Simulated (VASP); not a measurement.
Write the native input for VASP 6.6.1 that does the following.

- Task: single point
- Functional: r2SCAN
- Potentials or basis: VASP PAW PBE potentials, release 64 (Ni)
- Cutoff: 520 eV
- k mesh: 16 × 16 × 16
- Occupations: fermi-dirac, width 0.1 eV
- Spin: no spin polarisation
- Dipole correction: no
- Further INCAR settings: ALGO = Normal; EDIFF = 1e-07; NBANDS = 11

Ni:

```xyz
1
Lattice="0.0000 1.7447 1.7447 1.7447 0.0000 1.7447 1.7447 1.7447 0.0000" Properties=species:S:1:pos:R:3 pbc="T T T"
Ni    0.0000    0.0000    0.0000
```

One way to write it, as run:

POSCAR

```
Ni
1.0
    0.0000000000      1.7447018648      1.7447018648
    1.7447018648      0.0000000000      1.7447018648
    1.7447018648      1.7447018648      0.0000000000
Ni
1
Direct
    0.0000000000      0.0000000000      0.0000000000
```

INCAR.step1

```
  PREC = Accurate
  ENCUT = 520
  ISMEAR = -1
  SIGMA = 0.1
  LREAL = False
  LASPH = True
  NELM = 80
  NBANDS = 11
  GGA = PE
  ALGO = Normal
  EDIFF = 1E-4
  LWAVE = True
  LCHARG = False
```

INCAR.step2

```
  PREC = Accurate
  ENCUT = 520
  EDIFF = 1E-7
  ISMEAR = -1
  SIGMA = 0.1
  LREAL = False
  LASPH = True
  NELM = 80
  ALGO = Normal
  ISIF = 2
  LWAVE = False
  LCHARG = False
  METAGGA = R2SCAN
  LMIXTAU = True
  NBANDS = 11
  ISTART = 1
```

KPOINTS

```
regular mesh
0
Gamma
  16 16 16
```

Potentials or basis: VASP PAW PBE potentials, release 64 (Ni).

The run is started by

```sh
$ cat potpaw_PBE.64/Ni/POTCAR > POTCAR
$ cp INCAR.step1 INCAR
$ mpirun -np 1 vasp_std > vasp.out
$ cp INCAR.step2 INCAR
$ mpirun -np 1 vasp_std > vasp.out
```

Results of the run:

```json
{
 "Pressure": "-3.6 GPa",
 "Band gap on the k mesh": "zero (bands 5 and 6 overlap by 1.10 eV)"
}
```

Caveat: the cell stands under tension; the PAW data sets were made with another functional, which shifts forces and pressure a little; the run has no spin polarisation.

It took 60 s on 1 thread of AMD EPYC 7R13 Processor (Zen 3), on a shared host, peak memory 0.1 GiB.
